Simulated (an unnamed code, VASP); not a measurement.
## GaN in VASP and in the unnamed code

```
Ga N
1.0
     2.25350   -2.25350    0.00000
     2.25350    0.00000   -2.25350
    12.76969    7.13616    7.13616
Ga N
6 6
Cartesian
  3.5677 -0.9393 -0.9393
  8.0747 8.0747 8.0747
  3.5677 1.3142 1.3142
  8.0747 3.5677 3.5677
  3.5677 3.5677 3.5677
  8.0747 5.8212 5.8212
  6.9480 2.4410 2.4410
  6.9480 0.1875 0.1875
  6.9480 4.6945 4.6945
  11.4550 6.9480 6.9480
  6.9480 6.9480 6.9480
  2.4410 0.1875 0.1875
```

Alike in both runs: task single point; functional r2SCAN; k mesh 10 × 10 × 2; occupations gaussian, width 0.05 eV; no spin polarisation.

|  | VASP | unnamed code |
| --- | --- | --- |
| version | VASP 6.6.1 | unnamed code |
| potentials or method | VASP PAW PBE potentials, release 64 (Ga_d, N), cutoff 520 eV | scalar-relativistic, plane waves, PAW |
| valence electrons in the cell | 108 | 108 |

The unnamed code gave:

```
gap on the k mesh at the Fermi level (eV)                     : 1.87
least direct gap on the mesh (eV)                             : 1.87
pressure (GPa)                                                : -2.1
traceless stress, the component that is largest in VASP (GPa) : -2.62
rms of the force components (eV/Å)                            : 0.326
```

**Question.** Estimate VASP's values.

**Answer.** gap on the k mesh at the Fermi level (eV): 1.86; least direct gap on the mesh (eV): 1.86; pressure (GPa): -1.1; traceless stress, the component that is largest in VASP (GPa): -2.69; rms of the force components (eV/Å): 0.329.

VASP's potentials were made for PBE, not for r2SCAN. Atom by atom the forces differ by 0.009 eV/Å (rms over components). With one functional, cell and mesh, what is left measures potentials, basis and numerics.

Run times:

|  | VASP | unnamed code |
| --- | --- | --- |
| wall time | not given | 57 s |
| run on | 1 core | 2 threads |
| processor | AMD EPYC 7R43 (Zen 3) | Arm Neoverse V1 |
| launch command | `mpirun -np 1 vasp_std > vasp.out` | `dft run input.yaml --threads 2 --pin off --max-ram 5120MiB --backend cpu --events-out ev --progress --plain --runs-dir out` |

Each run was timed once on a host shared with other jobs, which can slow it. A time includes anything else that the run computed. The unnamed code was a development build.
